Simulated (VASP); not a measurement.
The system is Mn.

```
Mn
1.0
     4.04933    0.00000    0.00000
    -2.02467    3.50682    0.00000
     0.00000    0.00000    2.48224
Mn
3
Direct
  0.00000 0.00000 0.00000
  0.33333 0.66667 0.50000
  0.66667 0.33333 0.50000
```

This isn't the form of Mn at room conditions, which is a 58-atom cubic cell.

| Property | Result |
| --- | --- |
| Program | VASP 6.6.1 |
| Task | relaxation of cell and atoms |
| Functional | revPBE |
| Potentials or basis | VASP PAW PBE potentials, release 64 (Mn_pv) |
| Cutoff | 600 eV |
| k mesh | 9 × 9 × 13 |
| Occupations | fermi-dirac, width 0.1 eV |
| Spin | no spin polarisation |

At the start: pressure -15.7 GPa; volume 11.75 Å³/atom.

Where does the relaxation end?

Over 9 steps the energy falls by 45.3 meV/atom and the volume is 10.95 Å³/atom (-6.8 %); space group P6/mmm (No. 191, to 0.1 Å) before and after.

The path:
```tsv
step	energy change (eV)	largest force (eV/Å)	pressure (GPa)	volume (Å³)
1	0.0000	0.0000	-15.68	35.25
2	0.1635	0.0000	33.20	29.70
3	-0.1326	0.0000	-0.13	32.87
4	-0.1327	0.0000	0.29	32.82
5	-0.1327	0.0000	0.67	32.77
6	-0.1359	0.0000	0.43	32.81
7	-0.1359	0.0000	0.42	32.81
8	-0.1359	0.0000	-0.53	32.93
9	-0.1360	0.0000	0.01	32.86
```

Final structure:
```
Mn
1.0
     3.92673    0.00000    0.00000
    -1.96337    3.40065    0.00000
     0.00000    0.00000    2.46110
Mn
3
Direct
  0.00000 0.00000 0.00000
  0.33333 0.66667 0.50000
  0.66667 0.33333 0.50000
```

Caveat: the PAW data sets were made with another functional, which shifts forces and pressure a little; the run has no spin polarisation.

Run time: the revPBE cell relaxation behind this (3 atoms in its input) took 8.4 min of wall time on one MPI rank of Intel Xeon 8259CL. Command: `mpirun -np 1 vasp_std > vasp.out`. The host was shared with other jobs.
